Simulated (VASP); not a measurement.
# ZrB2 (P6/mmm) in VASP: notebook

The runs below take ZrB2 through relaxation of shape and atoms at fixed volume, with revPBE, r2SCAN+rVV10.

All numbers are computed with VASP 6.6.1; they aren't measurements. Logs are shortened: lines on timing, memory, paths and dates and some standing lists are left out, and cuts for length are marked.

### Step 1. The cell of the first run

Symmetry: P6/mmm, No. 191, hexagonal system. Conventional cell: a = 3.201 Å, b = 3.201 Å, c = 3.560 Å, α = 90.00°, β = 90.00°, γ = 120.00°. Zr (site symmetry 6/mmm) has 12 B at 2.57 Å and 6 Zr at 3.20 Å within 3.4 Å. B (site symmetry -6m2) has 3 B at 1.85 Å and 6 Zr at 2.57 Å within 2.6 Å.

### Step 2. Relaxation of shape and atoms at fixed volume, revPBE (10.53 Å³/atom)

File INCAR:

```
SYSTEM = ZrB2
PREC     = Accurate       ! precision mode
ENCUT    = 600            ! plane-wave cutoff, eV
EDIFF    = 1E-6           ! SCF threshold, eV
ISMEAR   = 0              ! smearing method
SIGMA    = 0.05           ! smearing width, eV
LREAL    = .FALSE.        ! projectors in reciprocal space
LASPH    = .TRUE.         ! aspherical terms in the spheres
NELM     = 80             ! most SCF steps
ALGO     = Normal         ! electronic algorithm
ISIF     = 4              ! what is computed and relaxed
LWAVE    = .FALSE.        ! write WAVECAR
LCHARG   = .FALSE.        ! write CHGCAR
GGA      = RE             ! functional
IBRION   = 2              ! ionic algorithm
NSW      = 60             ! ionic steps
EDIFFG   = -0.04          ! ionic threshold
```

File KPOINTS:

```
Automatic mesh
0
G
  8 8 8
  0 0 0
```

File POSCAR:

```
ZrB2
1.0
    3.2005321883      0.0000000000      0.0000000000
   -1.6002660941      2.7717421807      0.0000000000
    0.0000000000      0.0000000000      3.5599682853
Zr B
1 2
Direct
    0.0000000000      0.0000000000      0.0000000000
    0.3333333333      0.6666666667      0.5000000000
    0.6666666667      0.3333333333      0.5000000000
```

Potentials or basis: VASP PAW PBE potentials, release 64 (Zr_sv, B).

Run with:

```bash
$ cat potpaw_PBE.64/Zr_sv/POTCAR potpaw_PBE.64/B/POTCAR > POTCAR
$ mpirun -np 1 vasp_std > vasp.out
```

OUTCAR:

```text
SYSTEM = ZrB2
   PREC = Accurate
   ENCUT = 600
   EDIFF = 1E-6
   ISMEAR = 0
   LREAL = .FALSE.
   LASPH = .TRUE.
   NELM = 80
   ISIF = 4
   GGA = RE
   IBRION = 2
   NSW = 60
   EDIFFG = -0.04

 ion  position               nearest neighbor table
   1  0.000  0.000  0.000-   2 2.57   3 2.57   2 2.57   3 2.57   2 2.57   2 2.57   3 2.57   3 2.57
                             3 2.57   3 2.57   2 2.57   2 2.57
   2  0.333  0.667  0.500-   3 1.85   3 1.85   3 1.85   1 2.57   1 2.57   1 2.57   1 2.57   1 2.57
                             1 2.57
   3  0.667  0.333  0.500-   2 1.85   2 1.85   2 1.85   1 2.57   1 2.57   1 2.57   1 2.57   1 2.57
                             1 2.57

  LATTYP: Found a hexagonal cell.
 ALAT       =     3.2005321883
 C/A-ratio  =     1.1123051030

  Lattice vectors:

 A1 = (   3.2005321883,   0.0000000000,   0.0000000000)
 A2 = (  -1.6002660941,   2.7717421807,   0.0000000000)
 A3 = (   0.0000000000,   0.0000000000,   3.5599682853)

Analysis of symmetry for initial positions (statically):
=====================================================================
 Subroutine PRICEL returns:
 Original cell was already a primitive cell.

 Routine SETGRP: Setting up the symmetry group for a
 hexagonal supercell.

 Subroutine GETGRP returns: Found 24 space group operations
 (whereof 24 operations were pure point group operations)
 out of a pool of 24 trial point group operations.

The static configuration has the point symmetry D_6h.

Analysis of symmetry for dynamics (positions and initial velocities):
=====================================================================
 Subroutine PRICEL returns:
 Original cell was already a primitive cell.

 Routine SETGRP: Setting up the symmetry group for a
 hexagonal supercell.

 Subroutine GETGRP returns: Found 24 space group operations
 (whereof 24 operations were pure point group operations)
 out of a pool of 24 trial point group operations.

The dynamic configuration has the point symmetry D_6h.

 Subroutine INISYM returns: Found 24 space group operations
 (whereof 24 operations are pure point group operations),
 and found     1 'primitive' translations

----------------------------------------------------------------------------------------

                                     Primitive cell

  volume of cell :      31.5807

  direct lattice vectors                    reciprocal lattice vectors
     3.200532188  0.000000000  0.000000000     0.312448037  0.180391958  0.000000000
    -1.600266094  2.771742181  0.000000000     0.000000000  0.360783917  0.000000000
     0.000000000  0.000000000  3.559968285     0.000000000  0.000000000  0.280901379

  length of vectors
     3.200532188  3.200532188  3.559968285     0.360783917  0.360783917  0.280901379

  position of ions in fractional coordinates (direct lattice)
     0.000000000  0.000000000  0.000000000
     0.333333333  0.666666667  0.500000000
     0.666666667  0.333333333  0.500000000

  ion indices of the primitive-cell ions
   primitive index   ion index
                 1           1
                 2           2
                 3           3

----------------------------------------------------------------------------------------

 KPOINTS: Automatic mesh

Automatic generation of k-mesh.
 Grid dimensions read from file:
 generate k-points for:    8    8    8

 Generating k-lattice:

[... 72 lines left out ...]
   NELECT =      18.0000    total number of electrons
   NUPDOWN=      -1.0000    fix difference up-down
   EMIN   =  10.00;   EMAX   =-10.00  energy-range for DOS
   EFERMI =   0.00;   METHOD = LEGACY
   ISMEAR =     0;   SIGMA  =   0.05  broadening in eV -4-tet -1-fermi 0-gaus
   EFERMI_NEDOS =   21; number of points for ismear=-14 and -15
   IALGO  =     38    algorithm
   IMIX   =      4    mixing-type and parameters
     AMIX     =   0.40;   BMIX     =  1.00
     AMIX_MAG =   1.60;   BMIX_MAG =  1.00
  volume/ion in A,a.u.               =      10.53        71.04
  Fermi-wavevector in a.u.,A,eV,Ry     =   1.357350  2.565020 25.067372  1.842400
  Thomas-Fermi vector in A             =   2.484276
   LORBIT       =      0    0 simple, 1 ext, 2 COOP (PROOUT), +10 PAW based schemes
   GGA     = RE    functional components
   LHFCALC =     F    Hartree Fock is set to
   AEXX    =    0.0000 exact exchange contribution
   IVDW    =     0    specifies the selected vdW correction
   LEPSILON=     F    determine dielectric tensor
   LRPA    =     F    only Hartree local field effects (RPA)
 conjugate gradient relaxation of ions
 non-spin polarized calculation
 Gauss-broadening in eV      SIGMA  =   0.05
  energy-cutoff  :      600.00
  volume of cell :       31.58
 maximum number of plane-waves:      1068
 NGX is ok and might be reduce to    28
   NGX = 13   NGY = 13   NGZ = 15

--------------------------------------- Ionic step        1  -------------------------------------------

 number of electron      18.0000000 magnetization

 Free energy of the ion-electron system (eV)
  ---------------------------------------------------
  ext. energy  EPLUGINS =         0.00000000
  ---------------------------------------------------
  free energy    TOTEN  =       -24.11647941 eV

  energy without entropy =      -24.11581188  energy(sigma->0) =      -24.11614565

------------------------ aborting loop because EDIFF is reached ----------------------------------------

  FORCE on cell =-STRESS in cart. coord.  units (eV):
  Direction    XX          YY          ZZ          XY          YZ          ZX
  --------------------------------------------------------------------------------------
  -------------------------------------------------------------------------------------
  Total       -0.6014327     -0.6014327     -0.4184344     -0.0000000      0.0000000      0.0000000
  in kB      -30.5124055    -30.5124055    -21.2283772     -0.0000000      0.0000000      0.0000000
  external PRESSURE =     -27.4177294 kB  Pullay stress =       0.0000000 kB

 VOLUME and BASIS-vectors are now :
 -----------------------------------------------------------------------------
  energy-cutoff  :      600.00
  volume of cell :       31.58
      direct lattice vectors                 reciprocal lattice vectors
     3.200532188  0.000000000  0.000000000     0.312448037  0.180391958  0.000000000
    -1.600266094  2.771742181  0.000000000     0.000000000  0.360783917  0.000000000
     0.000000000  0.000000000  3.559968285     0.000000000  0.000000000  0.280901379

 POSITION                                       TOTAL-FORCE (eV/Angst)
 -----------------------------------------------------------------------------------
      0.00000      0.00000      0.00000         0.000000      0.000000      0.000000
     -0.00000      1.84783      1.77998        -0.000000     -0.000000      0.000000
      1.60027      0.92391      1.77998         0.000000      0.000000     -0.000000
 -----------------------------------------------------------------------------------
    total drift:                               -0.000000      0.000000      0.000000

  FREE ENERGIE OF THE ION-ELECTRON SYSTEM (eV)
  ---------------------------------------------------
  free  energy   TOTEN  =       -24.1164794110 eV

  energy  without entropy=      -24.1158118811  energy(sigma->0) =      -24.11614565

--------------------------------------- Ionic step        2  -------------------------------------------

 number of electron      18.0000000 magnetization

 Free energy of the ion-electron system (eV)
  ---------------------------------------------------
  ext. energy  EPLUGINS =         0.00000000
  ---------------------------------------------------
  free energy    TOTEN  =       -24.11665761 eV

  energy without entropy =      -24.11596893  energy(sigma->0) =      -24.11631327

 E-fermi :  10.2460     XC(G=0): -12.2865

 val. band max:       10.1618666031   @ k =   0.1250   0.0000   0.3750
 cond. band min:      10.2526889242   @ k =   0.1250   0.1250   0.2500
 fundamental gap:      0.0908223211
 Fermi energy:        10.2460298267

 k-point     1 :       0.0000    0.0000    0.0000
  band No.  band energies     occupation
      1     -38.4330      2.00000
      2     -16.6099      2.00000
      3     -16.0847      2.00000
      4     -16.0847      2.00000
      5      -2.3482      2.00000
      6       7.7330      2.00000
      7       7.7330      2.00000
      8       7.7787      2.00000
      9       7.9278      2.00000
     10      13.5829      0.00000
     11      13.5829      0.00000
     12      14.3553      0.00000
     13      14.3553      0.00000
[... 354 lines left out ...]
  band No.  band energies     occupation
      1     -38.3367      2.00000
      2     -16.7963      2.00000
      3     -16.6130      2.00000
      4     -16.2359      2.00000
      5       0.2330      2.00000
      6       3.2856      2.00000
      7       6.6250      2.00000
      8       6.9411      2.00000
      9       7.8865      2.00000
     10      11.8910      0.00000
     11      13.5860      0.00000
     12      15.2096      0.00000
     13      15.2635      0.00000

 [... further k-points ...]

------------------------ aborting loop because EDIFF is reached ----------------------------------------

  FORCE on cell =-STRESS in cart. coord.  units (eV):
  Direction    XX          YY          ZZ          XY          YZ          ZX
  --------------------------------------------------------------------------------------
  -------------------------------------------------------------------------------------
  Total       -0.5324026     -0.5324026     -0.5366960     -0.0000000     -0.0000000     -0.0000000
  in kB      -27.0103101    -27.0103101    -27.2281274     -0.0000000     -0.0000000     -0.0000000
  external PRESSURE =     -27.0829158 kB  Pullay stress =       0.0000000 kB

 VOLUME and BASIS-vectors are now :
 -----------------------------------------------------------------------------
  energy-cutoff  :      600.00
  volume of cell :       31.58
      direct lattice vectors                 reciprocal lattice vectors
     3.197395781 -0.000000000  0.000000000     0.312754525  0.180568909  0.000000000
    -1.598697891  2.769025973 -0.000000000     0.000000000  0.361137819  0.000000000
    -0.000000000  0.000000000  3.566955838    -0.000000000  0.000000000  0.280351102

 POSITION                                       TOTAL-FORCE (eV/Angst)
 -----------------------------------------------------------------------------------
     -0.00000      0.00000      0.00000        -0.000000      0.000000     -0.000000
     -0.00000      1.84602      1.78348        -0.000000     -0.000000      0.000000
      1.59870      0.92301      1.78348         0.000000      0.000000     -0.000000
 -----------------------------------------------------------------------------------
    total drift:                               -0.000000      0.000000      0.000000

  FREE ENERGIE OF THE ION-ELECTRON SYSTEM (eV)
  ---------------------------------------------------
  free  energy   TOTEN  =       -24.1166576073 eV

  energy  without entropy=      -24.1159689310  energy(sigma->0) =      -24.11631327

 reached required accuracy - stopping structural energy minimisation
```

Wall time 69 s (1 thread of Intel Xeon 8259CL, shared host); peak memory 0.17 GiB.

Results:

```yaml
Free_energy: -24.1167 eV
Energy_gained_by_relaxing: 0.1 meV/atom
Ionic_steps: 2
Pressure_after_relaxing: -2.7 GPa
Band_gap_on_the_k_mesh: zero (bands 9 and 10 overlap by 0.61 eV)
```

Step by step:
| step | energy change (eV) | largest force (eV/Å) | pressure (GPa) | volume (Å³) |
| --- | --- | --- | --- | --- |
| 1 | 0.0000 | 0.0000 | -2.74 | 31.58 |
| 2 | -0.0002 | 0.0000 | -2.71 | 31.58 |

Final structure:
```
Zr B
1.0
     3.19740    0.00000    0.00000
    -1.59870    2.76903    0.00000
     0.00000    0.00000    3.56696
Zr B
1 2
Cartesian
  0.0000 0.0000 0.0000
  0.0000 1.8460 1.7835
  1.5987 0.9230 1.7835
```

Caveat: the PAW data sets were made with another functional, which shifts forces and pressure a little.

### Step 3. Relaxation of shape and atoms at fixed volume, revPBE (10.61 Å³/atom)

This run uses another cell than the first one, of 10.61 Å³/atom.

File INCAR:

```
  PREC = Accurate
  ENCUT = 600
  EDIFF = 1E-6
  ISMEAR = 0
  SIGMA = 0.05
  LREAL = F
  LASPH = T
  NELM = 80
  ALGO = Normal
  ISIF = 4
  LWAVE = F
  LCHARG = F
  GGA = RE
  IBRION = 2
  NSW = 60
  EDIFFG = -0.01
```

File KPOINTS:

```
Automatic mesh
0
Gamma
  8 8 8
```

File POSCAR:

```
ZrB2
1.0
    3.2065145259      0.0000000000      0.0000000000
   -1.6032572630      2.7769230371      0.0000000000
    0.0000000000      0.0000000000      3.5732099627
Zr B
1 2
Direct
    0.0000000000      0.0000000000      0.0000000000
    0.3333333333      0.6666666667      0.5000000000
    0.6666666667      0.3333333333      0.5000000000
```

Potentials or basis: VASP PAW PBE potentials, release 64 (Zr_sv, B).

Run with:

```bash
$ cat potpaw_PBE.64/Zr_sv/POTCAR potpaw_PBE.64/B/POTCAR > POTCAR
$ mpirun -np 1 vasp_std > vasp.out
```

Wall time 67 s (1 thread of Intel Xeon 8259CL, shared host); peak memory 0.17 GiB.

It converged, with:

```yaml
Free_energy: -24.1116 eV
Energy_gained_by_relaxing: 0.0 meV/atom
Ionic_steps: 2
Pressure_after_relaxing: -4.3 GPa
Band_gap_on_the_k_mesh: zero (bands 9 and 10 overlap by 0.61 eV)
```

Final structure:
```xyz
3
Lattice="3.2048 0.0000 0.0000 -1.6024 2.7755 0.0000 0.0000 0.0000 3.5770" Properties=species:S:1:pos:R:3 pbc="T T T"
Zr    3.2048    0.0000    0.0000
B     0.0000    1.8503    1.7885
B     1.6024    0.9252    1.7885
```

Levels at points of the mesh, in eV from the Fermi level:
| k point | band 5 | band 6 | band 7 | band 8 | band 9 | band 10 | band 11 | band 12 | band 13 |
| --- | --- | --- | --- | --- | --- | --- | --- | --- | --- |
| (0.00, 0.00, 0.00) | -12.56 | -2.50 | -2.50 | -2.45 | -2.32 | 3.30 | 3.30 | 4.07 | 4.07 |
| (0.50, 0.00, 0.00) | -8.78 | -8.48 | -3.73 | -2.96 | -2.53 | 2.22 | 2.26 | 4.78 | 4.82 |
| (0.00, 0.00, 0.50) | -10.67 | -6.82 | -0.89 | -0.89 | 0.38 | 0.38 | 0.81 | 0.81 | 1.79 |
| (0.50, 0.00, 0.50) | -9.75 | -6.94 | -4.43 | -3.96 | -2.03 | 3.61 | 3.93 | 5.12 | 5.96 |

Caveat: the PAW data sets were made with another functional, which shifts forces and pressure a little.

### Step 4. Relaxation of shape and atoms at fixed volume, revPBE (10.81 Å³/atom)

This run uses another cell than the first one, of 10.81 Å³/atom.

File INCAR:

```
SYSTEM = ZrB2
PREC = Accurate ; ENCUT = 600
EDIFF = 1E-7 ; ISMEAR = 0
SIGMA = 0.05 ; LREAL = .FALSE.
LASPH = .TRUE. ; NELM = 60
ALGO = Normal ; ISIF = 4
LWAVE = .FALSE. ; LCHARG = .FALSE.
GGA = RE ; IBRION = 2
NSW = 60 ; EDIFFG = -0.01
```

File KPOINTS:

```
Automatic mesh
0
G
  8 8 8
  0 0 0
```

File POSCAR:

```
ZrB2
1.0
    3.2258698526      0.0000000000      0.0000000000
   -1.6129349263      2.7936852417      0.0000000000
    0.0000000000      0.0000000000      3.5996845447
Zr B
1 2
Direct
    0.0000000000      0.0000000000      0.0000000000
    0.3333333333      0.6666666667      0.5000000000
    0.6666666667      0.3333333333      0.5000000000
```

Run with:

```bash
$ cat potpaw_PBE.64/Zr_sv/POTCAR potpaw_PBE.64/B/POTCAR > POTCAR
$ mpirun -np 1 vasp_std > vasp.out
```

Run time: 67 s. Hardware: 1 thread of Intel Xeon 8259CL, shared host; peak memory 0.17 GiB.

The run converged. Its results:

| Property | Result |
| --- | --- |
| Free energy | -24.0872 eV |
| Energy gained by relaxing | 0.0 meV/atom |
| Ionic steps | 2 |
| Pressure after relaxing | -8.3 GPa |
| Band gap on the k mesh | zero (bands 9 and 10 overlap by 0.61 eV) |

Final structure:
```
CELL_PARAMETERS angstrom
3.22412 0.00000 0.00000
-1.61206 2.79217 0.00000
0.00000 0.00000 3.60359
ATOMIC_POSITIONS crystal
Zr 0.00000 0.00000 0.00000
B 0.33333 0.66667 0.50000
B 0.66667 0.33333 0.50000
```

Levels at points of the mesh, in eV from the Fermi level:
| k point | band 6 | band 7 | band 8 | band 9 | band 10 | band 11 | band 12 | band 13 |
| --- | --- | --- | --- | --- | --- | --- | --- | --- |
| (0.00, 0.00, 0.00) | -2.45 | -2.45 | -2.42 | -2.34 | 3.22 | 3.22 | 3.96 | 3.96 |
| (0.50, 0.00, 0.00) | -8.47 | -3.68 | -2.94 | -2.48 | 2.18 | 2.20 | 4.66 | 4.68 |
| (0.00, 0.00, 0.50) | -6.76 | -0.88 | -0.88 | 0.39 | 0.39 | 0.80 | 0.80 | 1.73 |
| (0.50, 0.00, 0.50) | -6.91 | -4.36 | -3.90 | -2.06 | 3.50 | 3.84 | 4.99 | 5.77 |

Caveat: the PAW data sets were made with another functional, which shifts forces and pressure a little.

### Step 5. Relaxation of shape and atoms at fixed volume, r2SCAN+rVV10 (9.83 Å³/atom)

This run uses another cell than the first one, of 9.83 Å³/atom.

File POSCAR:

```
ZrB2
1.0
    3.1249206727      0.0000000000      0.0000000000
   -1.5624603363      2.7062606873      0.0000000000
    0.0000000000      0.0000000000      3.4877060257
Zr B
1 2
Direct
    0.0000000000      0.0000000000      0.0000000000
    0.3333333333      0.6666666667      0.5000000000
    0.6666666667      0.3333333333      0.5000000000
```

File INCAR.step1:

```
SYSTEM = ZrB2
PREC = Accurate ; ENCUT = 600
ISMEAR = 0 ; SIGMA = 0.05
LREAL = .False. ; LASPH = .True.
NELM = 60 ; GGA = PE
ALGO = Normal ; EDIFF = 1E-4
LWAVE = .True. ; LCHARG = .False.
```

File INCAR.step2:

```
SYSTEM = ZrB2
PREC = Accurate ; ENCUT = 600
EDIFF = 1E-7 ; ISMEAR = 0
SIGMA = 0.05 ; LREAL = .False.
LASPH = .True. ; NELM = 60
ALGO = Normal ; ISIF = 4
LWAVE = .False. ; LCHARG = .False.
METAGGA = R2SCAN ; LMIXTAU = .True.
LUSE_VDW = .True. ; IVDW_NL = 2
BPARAM = 11.95 ; CPARAM = 0.0093
IBRION = 2 ; NSW = 60
EDIFFG = -0.01 ; ISTART = 1
```

File KPOINTS:

```
Automatic mesh
0
Gamma
  8 8 8
  0 0 0
```

Run with:

```bash
$ cat potpaw_PBE.64/Zr_sv/POTCAR potpaw_PBE.64/B/POTCAR > POTCAR
$ cp INCAR.step1 INCAR
$ mpirun -np 1 vasp_std > vasp.out
$ cp INCAR.step2 INCAR
$ mpirun -np 1 vasp_std > vasp.out
```

Wall time 7.5 min (1 thread of Intel Xeon 8259CL, shared host); peak memory 0.28 GiB.

Results (log left out):

| Quantity | Value |
| --- | --- |
| Free energy | -40.3929 eV |
| Energy gained by relaxing | 0.0 meV/atom |
| Ionic steps | 2 |
| Pressure after relaxing | 11.1 GPa |
| Band gap on the k mesh | zero (bands 9 and 10 overlap by 0.67 eV) |

Final structure:
```
Zr B
1.0
     3.12624    0.00000    0.00000
    -1.56312    2.70741    0.00000
     0.00000    0.00000    3.48475
Zr B
1 2
Direct
  0.00000 0.00000 0.00000
  0.33333 0.66667 0.50000
  0.66667 0.33333 0.50000
```

Levels at points of the mesh, in eV from the Fermi level:
```
           k point  band 7  band 8  band 9  band 10  band 11  band 12
(0.00, 0.00, 0.00)   -2.83   -2.74   -2.55     3.86     3.86     4.71
(0.50, 0.00, 0.00)   -4.26   -3.31   -2.88     2.41     2.61     5.49
(0.00, 0.00, 0.50)   -1.03   -1.03    0.41     0.41     0.94     0.94
(0.50, 0.00, 0.50)   -5.02   -4.50   -2.12     4.25     4.46     5.89
```

Caveat: the PAW data sets were made with another functional, which shifts forces and pressure a little.

### Step 6. Summary

| level | cell | gap on the mesh (eV) | pressure (GPa) |
| --- | --- | --- | --- |
| revPBE | relaxed from a = 3.201, b = 3.201, c = 3.560 Å, angles 90.0, 90.0, 120.0°, 3 atoms | none | -2.7 |
| revPBE | relaxed from a = 3.207, b = 3.207, c = 3.573 Å, angles 90.0, 90.0, 120.0°, 3 atoms | none | -4.3 |
| revPBE | relaxed from a = 3.226, b = 3.226, c = 3.600 Å, angles 90.0, 90.0, 120.0°, 3 atoms | none | -8.3 |
| r2SCAN+rVV10 | relaxed from a = 3.125, b = 3.125, c = 3.488 Å, angles 90.0, 90.0, 120.0°, 3 atoms | none | 11.1 |

Alike in all rows: task relaxation of shape and atoms at fixed volume; potentials or basis VASP PAW PBE potentials, release 64 (Zr_sv, B); no spin polarisation; k mesh 8 × 8 × 8; cutoff (eV) 600; smearing gaussian 0.05 eV.

Caveats: the PAW data sets were made with another functional, which shifts forces and pressure a little.

Total energies depend on the potentials used, so only differences within one code and one set of settings carry meaning.

The gap in the log of VASP goes by the Fermi energy; the results here count the filled bands.